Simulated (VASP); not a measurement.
# MgSe (F-43m) in VASP: a series of runs, part 2 of 2

VASP 6.6.1. Earlier steps stand in the parts before.

## 4. Single point, PBEsol

This run uses another cell than the first one, of 26.15 Å³/atom.

INCAR

```
ALGO = Normal ; EDIFF = 1E-6
ENCUT = 600 ; GGA = PS
GGA_COMPAT = F ; ISIF = 2
ISMEAR = 0 ; LASPH = T
LCHARG = F ; LREAL = F
LWAVE = F ; NBANDS = 11
NELM = 120 ; PREC = Accurate
SIGMA = 0.02
```

KPOINTS

```
k-points
0
Gamma
  8 8 8
```

POSCAR

```
MgSe
1.0
    0.0000000000      2.9680006677      2.9680006677
    2.9680006677      0.0000000000      2.9680006677
    2.9680006677      2.9680006677      0.0000000000
Mg Se
1 1
Direct
    0.0000000000      0.0000000000      0.0000000000
    0.7500000000      0.7500000000      0.7500000000
```

Potentials or basis: VASP PAW PBE potentials, release 64 (Mg, Se).

Command:

```bash
> cat potpaw_PBE.64/Mg/POTCAR potpaw_PBE.64/Se/POTCAR > POTCAR
> mpirun -np 1 vasp_std > vasp.out
```

OUTCAR:

```text
EDIFF = 1E-6
   ENCUT = 600
   GGA = PS
   ISIF = 2
   ISMEAR = 0
   LASPH = T
   LREAL = F
   NELM = 120
   PREC = Accurate

 ion  position               nearest neighbor table
   1  0.000  0.000  0.000-   2 2.57   2 2.57   2 2.57   2 2.57
   2  0.750  0.750  0.750-   1 2.57   1 2.57   1 2.57   1 2.57

  LATTYP: Found a face centered cubic cell.
 ALAT       =     5.9360013354

  Lattice vectors:

 A1 = (   0.0000000000,   2.9680006677,   2.9680006677)
 A2 = (   2.9680006677,   0.0000000000,   2.9680006677)
 A3 = (   2.9680006677,   2.9680006677,   0.0000000000)

Analysis of symmetry for initial positions (statically):
=====================================================================
 Subroutine PRICEL returns:
 Original cell was already a primitive cell.

 Routine SETGRP: Setting up the symmetry group for a
 face centered cubic supercell.

 Subroutine GETGRP returns: Found 24 space group operations
 (whereof 24 operations were pure point group operations)
 out of a pool of 48 trial point group operations.

The static configuration has the point symmetry T_d .

[... 164 lines left out ...]
 cond. band min:       3.1368134403   @ k =   0.0000   0.0000   0.0000
 fundamental gap:      2.5243130591
 Fermi energy:         0.7169316451

 k-point     1 :       0.0000    0.0000    0.0000
  band No.  band energies     occupation
      1     -11.0291      2.00000
      2       0.6125      2.00000
      3       0.6125      2.00000
      4       0.6125      2.00000
      5       3.1368      0.00000
      6       7.6829      0.00000
      7       7.6829      0.00000
      8       7.6829      0.00000
      9      10.8727      0.00000
     10      10.8727      0.00000
     11      12.1863      0.00000
[... 309 lines left out ...]
 k-point    24 :      -0.3750    0.2500    0.1250
  band No.  band energies     occupation
      1     -10.3677      2.00000
      2      -2.3154      2.00000
      3      -0.8048      2.00000
      4      -0.1072      2.00000
      5       5.9597      0.00000
      6       6.3368      0.00000
      7       8.6567      0.00000
      8       8.8776      0.00000
      9      10.8152      0.00000
     10      12.4321      0.00000
     11      14.0072      0.00000

 [... further k-points ...]
[... 5 lines left out ...]
  --------------------------------------------------------------------------------------
  -------------------------------------------------------------------------------------
  Total        0.0078347      0.0078347      0.0078347      0.0000000      0.0000000     -0.0000000
  in kB        0.2400552      0.2400552      0.2400552      0.0000000      0.0000000     -0.0000000
  external PRESSURE =       0.2400552 kB  Pullay stress =       0.0000000 kB

 VOLUME and BASIS-vectors are now :
 -----------------------------------------------------------------------------
  energy-cutoff  :      600.00
  volume of cell :       52.29
      direct lattice vectors                 reciprocal lattice vectors
     0.000000000  2.968000668  2.968000668    -0.168463574  0.168463574  0.168463574
     2.968000668  0.000000000  2.968000668     0.168463574 -0.168463574  0.168463574
     2.968000668  2.968000668  0.000000000     0.168463574  0.168463574 -0.168463574

 POSITION                                       TOTAL-FORCE (eV/Angst)
 -----------------------------------------------------------------------------------
      0.00000      0.00000      0.00000         0.000000      0.000000      0.000000
      4.45200      4.45200      4.45200        -0.000000     -0.000000     -0.000000
 -----------------------------------------------------------------------------------
    total drift:                               -0.000000     -0.000000     -0.000000

  FREE ENERGIE OF THE ION-ELECTRON SYSTEM (eV)
  ---------------------------------------------------
  free  energy   TOTEN  =        -8.0060434668 eV

  energy  without entropy=       -8.0060434668  energy(sigma->0) =       -8.00604347
```

OSZICAR:

```text
N       E                     dE             d eps       ncg     rms          rms(c)
DAV:   1     0.268336953791E+02    0.26834E+02   -0.33883E+03   638   0.629E+02
DAV:   2    -0.624119924598E+01   -0.33075E+02   -0.31934E+02   759   0.946E+01
DAV:   3    -0.835299277914E+01   -0.21118E+01   -0.21089E+01   795   0.273E+01
DAV:   4    -0.836808361376E+01   -0.15091E-01   -0.15090E-01   730   0.274E+00
DAV:   5    -0.836821178925E+01   -0.12818E-03   -0.12817E-03   796   0.250E-01    0.292E+00
DAV:   6    -0.804696375641E+01    0.32125E+00   -0.65238E-01   695   0.282E+00    0.174E+00
DAV:   7    -0.800493833158E+01    0.42025E-01   -0.23670E-01   728   0.181E+00    0.951E-01
DAV:   8    -0.800625413949E+01   -0.13158E-02   -0.10168E-02   719   0.513E-01    0.333E-01
DAV:   9    -0.800600339383E+01    0.25075E-03   -0.54092E-04   743   0.109E-01    0.168E-01
DAV:  10    -0.800604181634E+01   -0.38423E-04   -0.32941E-04   710   0.742E-02    0.193E-02
DAV:  11    -0.800604291936E+01   -0.11030E-05   -0.23429E-05   746   0.194E-02    0.183E-02
DAV:  12    -0.800604346679E+01   -0.54743E-06   -0.12515E-06   746   0.556E-03
   1 F= -.80060435E+01 E0= -.80060435E+01  d E =-.953623E-16
```

Wall time 26 s (1 thread of AMD EPYC 7R43 (Zen 3), shared host); peak memory 0.18 GiB.

What came out:

* Free energy: -8.0060 eV
* Pressure: 0.0 GPa
* Band gap on the k mesh: 2.52 eV

Levels at points of the mesh, in eV from the valence-band top:
| k point | band 1 | band 2 | band 3 | band 4 | band 5 | band 6 | band 7 | band 8 |
| --- | --- | --- | --- | --- | --- | --- | --- | --- |
| (0.00, 0.00, 0.00) | -11.64 | 0.00 | 0.00 | 0.00 | 2.52 | 7.07 | 7.07 | 7.07 |
| (0.50, 0.00, 0.00) | -11.07 | -3.26 | -0.37 | -0.37 | 4.15 | 6.86 | 6.86 | 8.03 |
| (0.50, 0.50, 0.00) | -10.89 | -2.98 | -1.13 | -1.13 | 3.28 | 4.82 | 10.64 | 11.21 |

Caveat: the PAW data sets were made with another functional, which shifts forces and pressure a little. A hybrid or GW would open this gap; PBEsol tends to underestimate it.
